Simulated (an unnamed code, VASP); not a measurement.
## One calculation of Al, two programs

```
Al
1.0
     0.00000    1.99161    1.99161
     1.99161    0.00000    1.99161
     1.99161    1.99161    0.00000
Al
1
Direct
  0.00000 0.00000 0.00000
```

Alike in both runs: task single point; functional LDA; k mesh 14 × 14 × 14; no spin polarisation.

|  | VASP | unnamed code |
| --- | --- | --- |
| version | VASP 6.6.1 | unnamed code |
| potentials or method | VASP PAW LDA potentials, release 64 (Al), cutoff 520 eV | plane waves (420 eV) with PAW, scalar-relativistic |
| occupations | methfessel-paxton of order 1, width 0.03 eV | cold, width 0.03 eV |
| valence electrons in the cell | 3 | 3 |

|  | VASP | unnamed code | unnamed code less VASP |
| --- | --- | --- | --- |
| pressure (GPa) | -0.1 | -0.2 | -0.06 |

LDA's correlation is that of Perdew and Zunger in VASP and of Perdew and Wang (1992) in the unnamed code.

Run times:

- unnamed code: 0.65 s of wall time on 2 threads of an Arm Neoverse V1, started by `dft run input.yaml --threads 2 --pin off --max-ram 5120MiB --backend cpu --events-out ev --progress --plain --runs-dir out`.

Each time is that of a single run on a shared host, so it is rough. A run may also have computed things that aren't shown. The unnamed code was a development build. These times show the scale of the cost.
